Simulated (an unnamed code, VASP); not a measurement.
**One calculation of TaC, two programs**

```
CELL_PARAMETERS angstrom
0.00000 2.17762 2.17762
2.17762 0.00000 2.17762
2.17762 2.17762 0.00000
ATOMIC_POSITIONS crystal
Ta 0.00000 0.00000 0.00000
C 0.50000 0.50000 0.50000
```

Change from the starting cell: volume scaled by 0.94.

Alike in both runs: task single point; functional LDA; k mesh 10 × 10 × 10; occupations fermi-dirac, width 0.05 eV; no spin polarisation.

|  | VASP | unnamed code |
| --- | --- | --- |
| version | VASP 6.6.1 | unnamed code |
| potentials or method | VASP PAW LDA potentials, release 64 (Ta_pv, C), cutoff 600 eV | all-electron LAPW, scalar-relativistic |

The unnamed code gave:

```
gap on the k mesh at the Fermi level (eV) : none
pressure (GPa)                            : 15.1
```

Question: Estimate VASP's values.

Answer: gap on the k mesh at the Fermi level (eV): none; pressure (GPa): 17.6.

LDA's correlation is that of Perdew and Zunger in VASP and of Perdew and Wang (1992) in the unnamed code. A gap of «none» marks a metal or a gap that the smearing closes. The unnamed code ran all-electron here, and VASP with PAW potentials.

Neither program's run includes spin-orbit coupling.

How long it took:

|  | VASP | unnamed code |
| --- | --- | --- |
| wall time | not given | 6 s |
| run on | 1 core | 1 thread |
| processor | Intel Xeon Platinum 8488C (Sapphire Rapids) | Intel Xeon 6975P-C (Granite Rapids) |
| launch command | `mpirun -np 1 vasp_std > vasp.out` | `dft run input.yaml --threads 1 --pin off --max-ram 3072MiB --backend cpu --events-out ev --progress --plain --runs-dir out` |

Each time is that of a single run on a host shared with other jobs, which can slow it. A time includes anything else that the run computed. The unnamed code was a development build.
